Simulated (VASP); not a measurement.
Runs of VASP 6.6.1 on Ni. The structure is that of space group P6_3/mmc (No. 194), or close to it. The cells are those of the table. This isn't the form of Ni at room conditions, which is fcc.

```tsv
task	cell	k mesh	gap on the mesh (eV)	pressure (GPa)
single point	a = 2.556, b = 2.556, c = 4.211 Å, angles 90.0, 90.0, 120.0°, 2 atoms	16 × 16 × 9	none	(a)
single point	a = 2.417, b = 2.417, c = 3.983 Å, angles 90.0, 90.0, 120.0°, 2 atoms	16 × 16 × 9	none	29.4
single point	a = 2.454, b = 2.454, c = 4.043 Å, angles 90.0, 90.0, 120.0°, 2 atoms	16 × 16 × 9	none	17.2
single point	a = 2.489, b = 2.489, c = 4.100 Å, angles 90.0, 90.0, 120.0°, 2 atoms	16 × 16 × 9	none	7.6
relaxation of cell and atoms	relaxed from a = 2.492, b = 2.492, c = 4.069 Å, angles 90.0, 90.0, 120.0°, 2 atoms	14 × 14 × 8	none	-0.1
```

Alike in all rows: level BLYP; potentials or basis VASP PAW PBE potentials, release 64 (Ni); no spin polarisation; cutoff (eV) 600; smearing fermi-dirac 0.1 eV.

Problem. Fill in the values left out.

Solution. (a) -5.9.

Caveats: the PAW data sets were made with another functional, which shifts forces and pressure a little; the run has no spin polarisation; the cell stands under pressure (at least some runs); the cell stands under tension (at least some runs).

A gap of «none» marks levels without a gap at the run's occupations.

Wall time of the runs with 2 atoms in the input: BLYP single point (4 runs), 44 to 76 s each; BLYP cell relaxation, 1.8 min. They ran on one MPI rank of Intel Xeon (Emerald Rapids) or Intel Xeon 8481C. Launch command: `mpirun -np 1 vasp_std > vasp.out`. Each time covers all that its run computed. The hosts were shared with other jobs.
